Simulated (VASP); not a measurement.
Here is a VASP 6.6.1 calculation.

File INCAR:

```
SYSTEM = CrSiC
ALGO = Normal
EDIFF = 1E-6
ENCUT = 520
GGA = PE
GGA_COMPAT = .False.
ISIF = 2
ISMEAR = -1
ISPIN = 2
LASPH = .True.
LCHARG = .False.
LMAXMIX = 4
LORBIT = 11
LREAL = .False.
LWAVE = .False.
MAGMOM = 2.1 0 0
NBANDS = 21
NELM = 200
PREC = Accurate
SIGMA = 0.1
```

The input KPOINTS:

```
k-points
0
Gamma
  6 6 6
  0 0 0
```

File POSCAR:

```
CrSiC
1.0
    3.4462990000     -0.0679520000     -0.0328670000
   -1.7819980000      2.8952650000     -0.0238230000
   -0.0320590000     -0.0453410000      3.1331820000
Cr C Si
1 1 1
Direct
    0.0016220000      0.9934790000      0.9676560000
    0.6391750000      0.2989120000      0.5253690000
    0.2247110000      0.6080640000      0.5267620000
```

Potentials or basis: VASP PAW PBE potentials, release 64 (Cr_pv, C, Si).

Run with:

```console
$ cat potpaw_PBE.64/Cr_pv/POTCAR potpaw_PBE.64/C/POTCAR potpaw_PBE.64/Si/POTCAR > POTCAR
$ mpirun -np 1 vasp_std > vasp.out
```

**Question.** What does it give for the site moments?

**Answer.** Cr +2.34; C +0.01; Si -0.04 μB.

**Question.** Estimate the net moment.

**Answer.** 2.39 μB per cell.

**Question.** Predict the largest force.

**Answer.** 5.197 eV/Å.

**Question.** Estimate the pressure.

**Answer.** 15.9 GPa.

Stress tensor (GPa, compression positive):
```
23.20  2.82 -4.19
 2.82  8.06 -1.60
-4.19 -1.60 16.51
```

Caveat: the k points lie up to 0.36 Å⁻¹ apart; an empty level that is flat over the whole mesh marks a ghost state of the potentials, not a band; forces of over 1 eV/Å act on the atoms, so gaps and moduli don't describe the material at rest.

Run time: the PBE single point behind this (3 atoms in its input) took 2.5 min on one MPI rank of Intel Xeon 8259CL. The machine was shared with other jobs.
